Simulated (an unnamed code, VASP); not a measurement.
# Be2Se3 in VASP and in the unnamed code

```
Be Se
1.0
     4.53861    0.00000    0.00000
     0.00000    4.53861    0.00000
     0.00000    0.00000    4.53861
Be Se
2 3
Direct
  0.50000 0.50000 0.50000
  0.00000 0.00000 0.00000
  0.00000 0.50000 0.50000
  0.50000 0.00000 0.50000
  0.50000 0.50000 0.00000
```

Alike in both runs: functional PBE; k mesh 4 × 4 × 4; occupations gaussian, width 0.2 eV; no spin polarisation.

The unnamed code relaxed the structure, and its values are those at the end. VASP's run is a single point on that final structure, the one shown.

|  | VASP | unnamed code |
| --- | --- | --- |
| version | VASP 6.6.1 | unnamed code |
| potentials or method | VASP PAW PBE potentials, release 64 (Be, Se) | scalar-relativistic, plane waves, PAW |
| plane-wave cutoff (eV) | 600 | 420 |
| valence electrons in the cell | 22 | 52 |

VASP gave:

* gap on the k mesh at the Fermi level (eV): none
* pressure (GPa): 0.7

Which values does the unnamed code return?

gap on the k mesh at the Fermi level (eV): none; pressure (GPa): 0.6.

A gap of «none» marks a metal or a gap that the smearing closes. VASP's potentials hold 22 valence electrons a cell and the unnamed code's 52, so a difference there can come from the potentials and not from the codes.

Cost of the runs:

- unnamed code: 4.7 s of wall time on 1 thread of an Intel Xeon Platinum 8488C (Sapphire Rapids), started by `dft run input.yaml --threads 1 --pin off --max-ram 2560MiB --backend cpu --events-out ev --progress --plain --runs-dir out`.

Each time is that of a single run on a host shared with other jobs, which can slow it. The unnamed code's time covers its whole relaxation, of 3 steps. The unnamed code was a development build. These times show the scale of the cost.
